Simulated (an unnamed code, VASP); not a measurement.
## Two plane-wave programs on GaN

```
CELL_PARAMETERS angstrom
3.21627 0.00000 0.00000
0.00000 4.54849 0.00000
0.00000 0.00000 20.82440
ATOMIC_POSITIONS crystal
Ga 0.00000 0.87500 0.38416
Ga 0.50000 0.37500 0.46139
Ga 0.00000 0.87500 0.53861
Ga 0.50000 0.37500 0.61584
N 0.50000 0.62500 0.38416
N 0.00000 0.12500 0.46139
N 0.50000 0.62500 0.53861
N 0.00000 0.12500 0.61584
```

Alike in both runs: task relaxation of the atoms; functional PBE; k mesh 8 × 6 × 1; occupations fermi-dirac, width 0.02 eV; no spin polarisation.

```csv
,VASP,unnamed code
version,VASP 6.6.1,unnamed code
potentials or method,"VASP PAW PBE potentials, release 64 (Ga_d, N)","PAW with the unnamed code's default frozen-core files, scalar-relativistic"
plane-wave cutoff (eV),520,420
valence electrons in the cell,72,72
```

```csv
,VASP,unnamed code,unnamed code less VASP
"gap on the k mesh at the Fermi level, each at its own relaxed structure (eV)",1.53,1.53,+0.005
```

The unnamed code's warnings: stress scf threshold loose, xc potential rough in thin density.

Time and hardware:

- unnamed code: 48 s of wall time on 3 threads of an Intel Xeon Platinum 8488C (Sapphire Rapids), started by `dft run input.yaml --threads 3 --pin off --max-ram 8192MiB --backend cpu --events-out ev --progress --plain --runs-dir out`.

Each time is that of a single run on a shared host, so it is rough. The unnamed code's time covers its whole relaxation, of 7 steps. The unnamed code was a development build. These times show the scale of the cost.
